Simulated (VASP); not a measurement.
# SiS2 (P-3m1) in VASP: single point with HF

Aim: the single point of SiS2 with HF.

Program: VASP 6.6.1. These are calculated values, not measurements. Logs are shortened: lines on timing, memory, paths and dates and some standing lists are left out, and cuts for length are marked.

## (1) The cell of the first run

Symmetry: P-3m1, No. 164, trigonal system. The conventional cell has a = 3.281 Å, b = 3.281 Å, c = 5.893 Å, α = 90.00°, β = 90.00°, γ = 120.00°. Si (site symmetry -3m) has 6 S at 2.31 Å within 3.0 Å. Within 3.0 Å of S (site symmetry 3m) lie 3 Si at 2.31 Å.

## (2) Single point, HF

Contents of POSCAR:

```
SiS2
1.0
    3.2811377185      0.0000000000      0.0000000000
   -1.6405688592      2.8415486175      0.0000000000
    0.0000000000      0.0000000000      5.8925371097
Si S
1 2
Direct
    0.0000000000      0.0000000000      0.0000000000
    0.3333333333      0.6666666667      0.2228893851
    0.6666666667      0.3333333333      0.7771106149
```

Contents of INCAR.step1:

```
PREC = Accurate ; ENCUT = 400
EDIFF = 1E-5 ; ISMEAR = 0
SIGMA = 0.01 ; LREAL = False
LASPH = True ; NELM = 120
ALGO = Normal ; ISIF = 2
LWAVE = True ; LCHARG = False
GGA = PE ; NBANDS = 15
GGA_COMPAT = False
```

Contents of INCAR.step2:

```
PREC = Accurate ; ENCUT = 400
EDIFF = 1E-6 ; ISMEAR = 0
SIGMA = 0.01 ; LREAL = False
LASPH = True ; NELM = 120
ALGO = Normal ; ISIF = 2
LWAVE = False ; LCHARG = False
GGA = PE ; LHFCALC = True
AEXX = 1.0 ; ALDAC = 0.0
AGGAC = 0.0 ; PRECFOCK = Normal
ISTART = 1 ; NBANDS = 15
GGA_COMPAT = False
```

Contents of KPOINTS:

```
regular mesh
0
Gamma
  6 6 4
```

Potentials or basis: VASP PAW PBE potentials, release 64 (Si, S).

Started as:

```sh
> cat potpaw_PBE.64/Si/POTCAR potpaw_PBE.64/S/POTCAR > POTCAR
> cp INCAR.step1 INCAR
> mpirun -np 1 vasp_std > vasp.out
> cp INCAR.step2 INCAR
> mpirun -np 1 vasp_std > vasp.out
```

OUTCAR:

```text
PREC = Accurate
   ENCUT = 400
   EDIFF = 1E-6
   ISMEAR = 0
   LREAL = False
   LASPH = True
   NELM = 120
   ISIF = 2
   GGA = PE
   LHFCALC = True
   AEXX = 1.0
   PRECFOCK = Normal
   ISTART = 1

 ion  position               nearest neighbor table
   1  0.000  0.000  0.000-   2 2.31   3 2.31   2 2.31   3 2.31   3 2.31   2 2.31
   2  0.333  0.667  0.223-   1 2.31   1 2.31   1 2.31
   3  0.667  0.333  0.777-   1 2.31   1 2.31   1 2.31

  LATTYP: Found a hexagonal cell.
 ALAT       =     3.2811377185
 C/A-ratio  =     1.7958822870

  Lattice vectors:

 A1 = (   3.2811377185,   0.0000000000,   0.0000000000)
 A2 = (  -1.6405688592,   2.8415486175,   0.0000000000)
 A3 = (   0.0000000000,   0.0000000000,   5.8925371097)

Analysis of symmetry for initial positions (statically):
=====================================================================
 Subroutine PRICEL returns:
 Original cell was already a primitive cell.

 Routine SETGRP: Setting up the symmetry group for a
 hexagonal supercell.

 Subroutine GETGRP returns: Found 12 space group operations
 (whereof 12 operations were pure point group operations)
 out of a pool of 24 trial point group operations.

The static configuration has the point symmetry D_3d.

Analysis of symmetry for dynamics (positions and initial velocities):
=====================================================================
 Subroutine PRICEL returns:
 Original cell was already a primitive cell.

 Routine SETGRP: Setting up the symmetry group for a
 hexagonal supercell.

 Subroutine GETGRP returns: Found 12 space group operations
 (whereof 12 operations were pure point group operations)
 out of a pool of 24 trial point group operations.

The dynamic configuration has the point symmetry D_3d.

 Subroutine INISYM returns: Found 12 space group operations
 (whereof 12 operations are pure point group operations),
 and found     1 'primitive' translations

----------------------------------------------------------------------------------------

                                     Primitive cell

  volume of cell :      54.9391

  direct lattice vectors                    reciprocal lattice vectors
     3.281137719  0.000000000  0.000000000     0.304772334  0.175960389  0.000000000
    -1.640568859  2.841548617  0.000000000     0.000000000  0.351920778  0.000000000
     0.000000000  0.000000000  5.892537110     0.000000000  0.000000000  0.169706186

  length of vectors
     3.281137719  3.281137718  5.892537110     0.351920778  0.351920778  0.169706186

  position of ions in fractional coordinates (direct lattice)
     0.000000000  0.000000000  0.000000000
     0.333333333  0.666666667  0.222889385
     0.666666667  0.333333333  0.777110615

  ion indices of the primitive-cell ions
   primitive index   ion index
                 1           1
                 2           2
                 3           3

----------------------------------------------------------------------------------------

 KPOINTS: regular mesh

Automatic generation of k-mesh.
 Grid dimensions read from file:
 generate k-points for:    6    6    4

 Generating k-lattice:

  Cartesian coordinates                     Fractional coordinates (reciprocal lattice)
     0.050795389  0.029326731  0.000000000     0.166666667 -0.000000000  0.000000000
     0.000000000  0.058653463  0.000000000     0.000000000  0.166666667  0.000000000
     0.000000000  0.000000000  0.042426547     0.000000000  0.000000000  0.250000000

  Length of vectors
     0.058653463  0.058653463  0.042426547

  Shift w.r.t. Gamma in fractional coordinates (k-lattice)
     0.000000000  0.000000000  0.000000000

 Subroutine IBZKPT returns following result:
 ===========================================

 Found     24 irreducible k-points:

 Following reciprocal coordinates:
            Coordinates               Weight
  0.000000  0.000000  0.000000      1.000000
  0.166667  0.000000  0.000000      6.000000
  0.333333  0.000000  0.000000      6.000000
  0.500000  0.000000  0.000000      3.000000
  0.166667  0.166667  0.000000      6.000000
  0.333333  0.166667  0.000000     12.000000
[... 16 lines left out ...]
  0.333333  0.166667  0.500000     12.000000
  0.333333  0.333333  0.500000      2.000000
   k-points           NKPTS =     24   k-points in BZ     NKDIM =    144   number of bands    NBANDS=     15
   number of dos      NEDOS =    301   number of ions     NIONS =      3
   total plane-waves  NPLWV =  23040
   dimension x,y,z NGX =    24 NGY =   24 NGZ =   40
   dimension x,y,z NGXF=    48 NGYF=   48 NGZF=   80
   ions per type =               1   2
   NGX,Y,Z   is equivalent  to a cutoff of  12.16, 12.16, 11.29 a.u.
   NGXF,Y,Z  is equivalent  to a cutoff of  24.32, 24.32, 22.57 a.u.
 SYSTEM =  unknown system
   PREC   = accura    normal or accurate (medium, high low for compatibility)
   ISTART =      1    job   : 0-new  1-cont  2-samecut
   ICHARG =      0    charge: 1-file 2-atom 10-const
   ISPIN  =      1    spin polarized calculation?
   LNONCOLLINEAR =      F non collinear calculations
   LSORBIT =      F    spin-orbit coupling
   LASPH  =      T    aspherical Exc in radial PAW
   ENCUT  =  400.0 eV  29.40 Ry    5.42 a.u.   5.35  5.35  9.61*2*pi/ulx,y,z
   NELM   =    120;   NELMIN=  2; NELMDL=  0     # of ELM steps
   EDIFF  = 0.1E-05   stopping-criterion for ELM
   LREAL  =      F    real-space projection
   EDIFFG = 0.1E-04   stopping-criterion for IOM
   NSW    =      0    number of steps for IOM
   IBRION =     -1    ionic relax: 0-MD 1-quasi-New 2-CG
   NFREE  =      0    steps in history (QN), initial steepest desc. (CG)
   ISIF   =      2    stress and relaxation
   ISYM   =      3    0-nonsym 1-usesym 2-fastsym
   POTIM  = 0.5000    time-step for ionic-motion
   TEBEG  =    0.0;   TEEND  =   0.0 temperature during run
   PSTRESS=    0.0 pullay stress
   NELECT =      16.0000    total number of electrons
   NUPDOWN=      -1.0000    fix difference up-down
   EMIN   =  10.00;   EMAX   =-10.00  energy-range for DOS
   EFERMI =   0.00;   METHOD = LEGACY
   ISMEAR =     0;   SIGMA  =   0.01  broadening in eV -4-tet -1-fermi 0-gaus
   EFERMI_NEDOS =   21; number of points for ismear=-14 and -15
   IALGO  =     38    algorithm
   IMIX   =      1    mixing-type and parameters
     AMIX     =   0.40;   BMIX     =  1.00
     AMIX_MAG =   1.60;   BMIX_MAG =  1.00
  volume/ion in A,a.u.               =      18.31       123.58
  Fermi-wavevector in a.u.,A,eV,Ry     =   1.085144  2.050626 16.021382  1.177538
  Thomas-Fermi vector in A             =   2.221251
   LORBIT       =      0    0 simple, 1 ext, 2 COOP (PROOUT), +10 PAW based schemes
   GGA     = PE    functional components
   LHFCALC =     T    Hartree Fock is set to
   PRECFOCK=normal    Normal, Fast or Accurate (Low or Medium for compatibility)
   ENCUT4O =  -1.0   cutoff for four orbital integrals eV
   NKREDX  =     1    reduce k-point grid by
   NKREDY  =     1    reduce k-point grid by
   NKREDZ  =     1    reduce k-point grid by
   AEXX    =    1.0000 exact exchange contribution
   HFSCREEN=    0.0000 screening length (either q_TF or 0.3 A-1)
   HFSCREENC=   0.0000 screening length for correlation (either q_TF or 0.3 A-1)
   ENCUTFOCK=  -1.0 apply spherical cutoff to Coloumb kernel
   IVDW    =     0    specifies the selected vdW correction
   LEPSILON=     F    determine dielectric tensor
   LRPA    =     F    only Hartree local field effects (RPA)
 non-spin polarized calculation
 Gauss-broadening in eV      SIGMA  =   0.01
  energy-cutoff  :      400.00
  volume of cell :       54.94
 maximum number of plane-waves:      1027
 NGX is ok and might be reduce to    24
  NGX = 18; NGY = 18; NGZ = 30

 number of electron      15.9999996 magnetization

 Free energy of the ion-electron system (eV)
  ---------------------------------------------------
  ext. energy  EPLUGINS =         0.00000000
  ---------------------------------------------------
  free energy    TOTEN  =       -30.68186965 eV

  energy without entropy =      -30.68186965  energy(sigma->0) =      -30.68186965

 E-fermi :   2.2826     XC(G=0):   0.0000

 val. band max:        2.2114824264   @ k =   0.1667   0.0000   0.0000
 cond. band min:      10.5628108600   @ k =   0.5000   0.0000   0.0000
 fundamental gap:      8.3513284336
 Fermi energy:         2.2825675587

 k-point     1 :       0.0000    0.0000    0.0000
  band No.  band energies     occupation
      1     -19.2634      2.00000
      2     -15.5759      2.00000
      3      -6.1870      2.00000
      4       1.5361      2.00000
      5       1.5361      2.00000
      6       1.6372      2.00000
      7       1.6417      2.00000
      8       1.6417      2.00000
      9      13.9645      0.00000
     10      14.6020      0.00000
     11      15.6148      0.00000
     12      15.6148      0.00000
     13      17.2068      0.00000
     14      19.0098      0.00000
     15      19.0098      0.00000

 k-point     2 :       0.1667    0.0000    0.0000
  band No.  band energies     occupation
      1     -18.7038      2.00000
      2     -15.2050      2.00000
      3      -5.8124      2.00000
      4      -1.9410      2.00000
      5      -0.0625      2.00000
      6       0.2122      2.00000
      7       1.6197      2.00000
      8       2.2115      2.00000
      9      13.6366      0.00000
     10      15.7397      0.00000
     11      16.5345      0.00000
     12      16.9878      0.00000
     13      17.6876      0.00000
     14      18.9387      0.00000
     15      20.1233      0.00000
[... 365 lines left out ...]
      3      -8.1173      2.00000
      4      -5.3150      2.00000
      5      -3.4086      2.00000
      6      -1.8666      2.00000
      7       0.6226      2.00000
      8       1.1084      2.00000
      9      12.6417      0.00000
     10      15.2396      0.00000
     11      16.4848      0.00000
     12      17.0281      0.00000
     13      17.7902      0.00000
     14      19.6585      0.00000
     15      21.5680      0.00000

 k-point    24 :       0.3333    0.3333    0.5000
  band No.  band energies     occupation
      1     -14.5423      2.00000
      2     -14.5423      2.00000
      3      -8.8239      2.00000
      4      -4.5893      2.00000
      5      -4.5893      2.00000
      6      -3.9525      2.00000
      7       1.0532      2.00000
      8       1.0532      2.00000
      9      13.5783      0.00000
     10      15.7457      0.00000
     11      15.7457      0.00000
     12      17.3303      0.00000
     13      20.4905      0.00000
     14      20.5515      0.00000
     15      20.5515      0.00000

------------------------ aborting loop because EDIFF is reached ----------------------------------------

  FORCE on cell =-STRESS in cart. coord.  units (eV):
  Direction    XX          YY          ZZ          XY          YZ          ZX
  --------------------------------------------------------------------------------------
  -------------------------------------------------------------------------------------
  Total        0.6942693      0.6942693     -1.0613790      0.0000000      0.0000000      0.0000000
  in kB       20.2468125     20.2468125    -30.9527477      0.0000000      0.0000000      0.0000000
  external PRESSURE =       3.1802925 kB  Pullay stress =       0.0000000 kB

 VOLUME and BASIS-vectors are now :
 -----------------------------------------------------------------------------
  energy-cutoff  :      400.00
  volume of cell :       54.94
      direct lattice vectors                 reciprocal lattice vectors
     3.281137719  0.000000000  0.000000000     0.304772334  0.175960389  0.000000000
    -1.640568859  2.841548617  0.000000000     0.000000000  0.351920778  0.000000000
     0.000000000  0.000000000  5.892537110     0.000000000  0.000000000  0.169706186

 POSITION                                       TOTAL-FORCE (eV/Angst)
 -----------------------------------------------------------------------------------
      0.00000      0.00000      0.00000        -0.000000      0.000000      0.000000
     -0.00000      1.89437      1.31338         0.000000      0.000000     -0.969218
      1.64057      0.94718      4.57915         0.000000      0.000000      0.969218
 -----------------------------------------------------------------------------------
    total drift:                                0.000000     -0.000000      0.000001

  FREE ENERGIE OF THE ION-ELECTRON SYSTEM (eV)
  ---------------------------------------------------
  free  energy   TOTEN  =       -30.6818696530 eV

  energy  without entropy=      -30.6818696530  energy(sigma->0) =      -30.68186965
```

Run time: 31 min. Hardware: 1 thread of Intel Xeon Platinum 8375C at 2.90GHz (Ice Lake), shared host; peak memory 0.17 GiB.

Results:

| Item | Value |
| --- | --- |
| Free energy | -30.6819 eV |
| Pressure | 0.3 GPa |
| Largest force | 0.969 eV/Å |
| Band gap on the k mesh | 8.35 eV (least direct gap 9.06 eV) |

Forces in eV/Å, atoms in the order of the input:
```
Si   0.000  0.000  0.000
S    0.000  0.000 -0.969
S    0.000  0.000  0.969
```

Caveat: the stress differs along the axes, from -3 to 2 GPa; the PAW data sets were made with another functional, which shifts forces and pressure a little. A k mesh can miss the band edges.
